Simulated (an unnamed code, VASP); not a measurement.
## HgF: VASP beside the unnamed code

```
Hg F
1.0
    11.77000    0.00000    0.00000
     0.00000    9.00000    0.00000
     0.00000    0.00000   12.56000
Hg F
2 2
Cartesian
  5.8843 4.5000 8.0610
  5.8843 4.5000 4.5000
  7.2686 4.5000 6.2805
  4.5000 4.5000 6.2805
```

Alike in both runs: task single point; functional PBE; k mesh 1 × 1 × 1; occupations gaussian, width 0.01 eV; non-collinear spin, spin-orbit coupling.

|  | VASP | unnamed code |
| --- | --- | --- |
| version | VASP 6.6.1 | unnamed code |
| potentials or method | VASP PAW PBE potentials, release 64 (Hg, F) | plane waves, PAW |
| plane-wave cutoff (eV) | 520 | 420 |
| valence electrons in the cell | 38 | 54 |

VASP gave:

| Property | Result |
| --- | --- |
| rms of the force components (eV/Å) | 0.139 |

Q: Which values does the unnamed code return?

A: rms of the force components (eV/Å): 0.072.

Atom by atom the forces differ by 0.073 eV/Å (rms over components). VASP's potentials hold 38 valence electrons a cell and the unnamed code's 54, so a difference there can come from the potentials and not from the codes. The unnamed code's warnings: structure snapped to symmetry, xc potential rough in thin density.

How long it took:

- unnamed code: 18 s of wall time on 2 threads of an Arm Neoverse V2, started by `dft run input.yaml --threads 2 --pin off --max-ram 5120MiB --backend cpu --events-out ev --progress --plain --runs-dir out`.

Each time is that of a single run on a host shared with other jobs, which can slow it. A run may also have computed things that aren't shown. The unnamed code was a development build.
